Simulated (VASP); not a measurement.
A run of VASP 6.6.1 is set up as follows.

Contents of INCAR:

```
SYSTEM = SrTlBr3
PREC = Accurate
ENCUT = 500
EDIFF = 1E-7
ISMEAR = 0
SIGMA = 0.1
LREAL = .False.
LASPH = .True.
NELM = 120
ALGO = Normal
ISIF = 3
LWAVE = .False.
LCHARG = .False.
GGA = PE
IBRION = 2
NSW = 90
EDIFFG = -0.04
GGA_COMPAT = .False.
NELMIN = 4
```

KPOINTS

```
Automatic mesh
0
Gamma
  4 4 4
  0 0 0
```

File POSCAR:

```
SrTlBr3
1.0
    5.5886888200      0.0000000000      0.0000000000
    0.0000000000      5.5886888200      0.0000000000
    0.0000000000      0.0000000000      5.5886888200
Sr Tl Br
1 1 3
Direct
    0.0000000000      0.0000000000      0.0000000000
    0.5000000000      0.5000000000      0.5000000000
    0.0000000000      0.5000000000      0.5000000000
    0.5000000000      0.0000000000      0.5000000000
    0.5000000000      0.5000000000      0.0000000000
```

Potentials or basis: VASP PAW PBE potentials, release 64 (Sr_sv, Tl_d, Br).

Command:

```sh
$ cat potpaw_PBE.64/Sr_sv/POTCAR potpaw_PBE.64/Tl_d/POTCAR potpaw_PBE.64/Br/POTCAR > POTCAR
$ mpirun -np 1 vasp_std > vasp.out
```

(1) Predict the band gap on the k mesh.

(2) Estimate the space group after relaxing (to 0.1 Å).

(3) Estimate the relaxed volume.

Answers

(1) zero (bands 22 and 23 overlap by 0.86 eV).

(2) Pm-3m (No. 221).

(3) 42.14 Å³/atom.

Caveat: the volume moved by over 15 % at a fixed basis, so the end points are rough; spin-orbit coupling is left out, which moves the levels of the heavy elements.

Timing: the PBE cell relaxation behind this (5 atoms in its input) needed 2.7 min of wall time on one MPI rank of Intel Xeon 8481C. The host was shared with other jobs.
